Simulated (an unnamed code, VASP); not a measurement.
## MnMo7S16 in VASP and in the unnamed code

INCAR

```
PREC     = Accurate       # precision mode
ENCUT    = 520            # plane-wave cutoff, eV
EDIFF    = 1E-6           # SCF threshold, eV
ISMEAR   = 0              # smearing method
SIGMA    = 0.05           # smearing width, eV
LREAL    = Auto         
LASPH    = T              # aspherical terms in the spheres
NELM     = 150            # most SCF steps
ALGO     = Normal         # electronic algorithm
ISIF     = 2              # what is computed and relaxed
LWAVE    = F              # write WAVECAR
LCHARG   = F              # write CHGCAR
ISPIN    = 2              # spin polarisation
MAGMOM   = 1.68 -0.06 -0.06 -0.06 0 0 0 0 0 0 0 0 -0.04 -0.04 -0.04 -0.01 0 0 0 0 -0.04 -0.04 -0.04 -0.01 # initial moments
LORBIT   = 11             # projections on sites
LMAXMIX  = 4              # l up to which the mixer works
GGA      = PS             # functional
NBANDS   = 126            # bands
LUSENCCL = F
```

The input KPOINTS:

```
Automatic mesh
0
Gamma
  3 3 2
```

File POSCAR:

```
MnMo7S16
1.0
    6.3379961000      0.0000000000      0.0000000000
   -3.1689980000      5.4888656000      0.0000000000
    0.0000000000      0.0000000000     12.3240000000
Mn Mo S
1 7 16
Direct
    0.1666666667      0.3333333333      0.2500000000
    0.1697462015      0.8348731008      0.2500000000
    0.6651268992      0.3302537985      0.2500000000
    0.6651268992      0.8348731008      0.2500000000
    0.3333870012      0.1666129988      0.7500000000
    0.3333870012      0.6667740025      0.7500000000
    0.8332259975      0.1666129988      0.7500000000
    0.8333333333      0.6666666667      0.7500000000
    0.1666666667      0.3333333333      0.6244031799
    0.1666596227      0.8333298114      0.6243234383
    0.6666701886      0.3333403773      0.6243234383
    0.6666701886      0.8333298114      0.6243234383
    0.3353504292      0.1646495708      0.1238619008
    0.3353504292      0.6707008585      0.1238619008
    0.8292991415      0.1646495708      0.1238619008
    0.8333333333      0.6666666667      0.1253273794
    0.1666666667      0.3333333333      0.8755968201
    0.1666596227      0.8333298114      0.8756765617
    0.6666701886      0.3333403773      0.8756765617
    0.6666701886      0.8333298114      0.8756765617
    0.3353504292      0.1646495708      0.3761380992
    0.3353504292      0.6707008585      0.3761380992
    0.8292991415      0.1646495708      0.3761380992
    0.8333333333      0.6666666667      0.3746726206
```

Input for the unnamed code:

```yaml
crystal:
  lattice:
    - [6.3379961, 0.0, 0.0]
    - [-3.168998, 5.4888656, 0.0]
    - [0.0, 0.0, 12.324]
  atoms:
    - { symbol: Mn, position: [0.1666666667, 0.3333333333, 0.25], spin: 3.0 }
    - { symbol: Mo, position: [0.1697462015, 0.8348731008, 0.25] }
    - { symbol: Mo, position: [0.6651268992, 0.3302537985, 0.25] }
    - { symbol: Mo, position: [0.6651268992, 0.8348731008, 0.25] }
    - { symbol: Mo, position: [0.3333870012, 0.1666129988, 0.75] }
    - { symbol: Mo, position: [0.3333870012, 0.6667740025, 0.75] }
    - { symbol: Mo, position: [0.8332259975, 0.1666129988, 0.75] }
    - { symbol: Mo, position: [0.8333333333, 0.6666666667, 0.75] }
    - { symbol: S, position: [0.1666666667, 0.3333333333, 0.6244031799] }
    - { symbol: S, position: [0.1666596227, 0.8333298114, 0.6243234383] }
    - { symbol: S, position: [0.6666701886, 0.3333403773, 0.6243234383] }
    - { symbol: S, position: [0.6666701886, 0.8333298114, 0.6243234383] }
    - { symbol: S, position: [0.3353504292, 0.1646495708, 0.1238619008] }
    - { symbol: S, position: [0.3353504292, 0.6707008585, 0.1238619008] }
    - { symbol: S, position: [0.8292991415, 0.1646495708, 0.1238619008] }
    - { symbol: S, position: [0.8333333333, 0.6666666667, 0.1253273794] }
    - { symbol: S, position: [0.1666666667, 0.3333333333, 0.8755968201] }
    - { symbol: S, position: [0.1666596227, 0.8333298114, 0.8756765617] }
    - { symbol: S, position: [0.6666701886, 0.3333403773, 0.8756765617] }
    - { symbol: S, position: [0.6666701886, 0.8333298114, 0.8756765617] }
    - { symbol: S, position: [0.3353504292, 0.1646495708, 0.3761380992] }
    - { symbol: S, position: [0.3353504292, 0.6707008585, 0.3761380992] }
    - { symbol: S, position: [0.8292991415, 0.1646495708, 0.3761380992] }
    - { symbol: S, position: [0.8333333333, 0.6666666667, 0.3746726206] }
basis:
  ecutwfc: 420
  ecutrho_ratio: 4
kpoints:
  mp_grid: { grid: [3, 3, 2] }
hamiltonian:
  xc: pbesol
  hubbard:
    sites:
      - { site: 0, l: d, u_eff: 0.0, starting_ns: [{ spin: up, occupation_matrix: s0up }, { spin: down, occupation_matrix: s0down }] }
    occupation_matrices:
      s0up:
        matrix:
          - [0.86336, 0.09337, -0.01481, -0.26973, -0.09082]
          - [0.09337, 0.36863, 0.16818, 0.1976, -0.36552]
          - [-0.01481, 0.16818, 0.92158, -0.02593, 0.12033]
          - [-0.26973, 0.1976, -0.02593, 0.28492, -0.26271]
          - [-0.09082, -0.36552, 0.12033, -0.26271, 0.51151]
      s0down:
        matrix:
          - [0.02, 0.0, 0.0, 0.0, 0.0]
          - [0.0, 0.02, 0.0, 0.0, 0.0]
          - [0.0, 0.0, 0.02, 0.0, 0.0]
          - [0.0, 0.0, 0.0, 0.02, 0.0]
          - [0.0, 0.0, 0.0, 0.0, 0.02]
    ns_hold: until_converged
scf:
  occupations: { method: gaussian, width: 0.05 }
  lower_state_search: "off"
  max_iter: 150
output:
  forces: true
  stress: true
  eigenvalues: true
  populations: true
  hubbard: { sites: [{ site: 0, l: d }] }
  write_density: true
  write_potential: true
  elf: true
  volumetric_format: npy
magnetization:
  spin_polarized: true
```

Alike in both runs: task single point; functional PBEsol; k mesh 3 × 3 × 2; occupations gaussian, width 0.05 eV; collinear spin.

```csv
,VASP,unnamed code
version,VASP 6.6.1,unnamed code
potentials or method,"VASP PAW PBE potentials, release 64 (Mn_pv, Mo_sv, S)","scalar-relativistic, plane waves, PAW"
plane-wave cutoff (eV),520,420
valence electrons in the cell,207,209
```

```tsv
	VASP	unnamed code	unnamed code less VASP
gap on the k mesh at the Fermi level (eV)	none	none	-
pressure (GPa)	-2.9	-2.9	+0.03
traceless stress, the component that is largest in VASP (GPa)	1.05	1.06	+0.008
rms of the force components (eV/Å)	0.306	0.308	+0.0022
net moment per atom (μB)	0.04	0.04	0.000
size of the moment on the site where the two differ most (μB)	1.57	1.53	-0.046
```

VASP's potentials were made for PBE, not for PBEsol. Site moments also hang on the region over which each program counts them. Atom by atom the forces differ by 0.003 eV/Å (rms over components). A gap of «none» marks a metal or a gap that the smearing closes. VASP's potentials hold 207 valence electrons a cell and the unnamed code's 209, so a difference there can come from the potentials and not from the codes. The unnamed code's warnings: specified occupation not kept, symmetry narrowed by occupation matrices.

The k mesh is coarse, so the values compare programs but aren't converged.

Run times:

|  | VASP | unnamed code |
| --- | --- | --- |
| wall time | not given | 86 s |
| run on | 1 MPI rank | 8 threads |
| processor | AMD EPYC 7R13 (Zen 3) | Intel Xeon 6975P-C (Granite Rapids) |
| GPUs | 1 NVIDIA H100 GPU | none |
| launch command | `mpirun -np 1 vasp_std > vasp.out` | `dft run input.yaml --threads 8 --pin off --max-ram 16384MiB --backend cpu --events-out ev --progress --plain --runs-dir out` |

Each time is that of a single run on a shared host, so it is rough. A run may also have computed things that aren't shown. The unnamed code was a development build. These times show the scale of the cost.
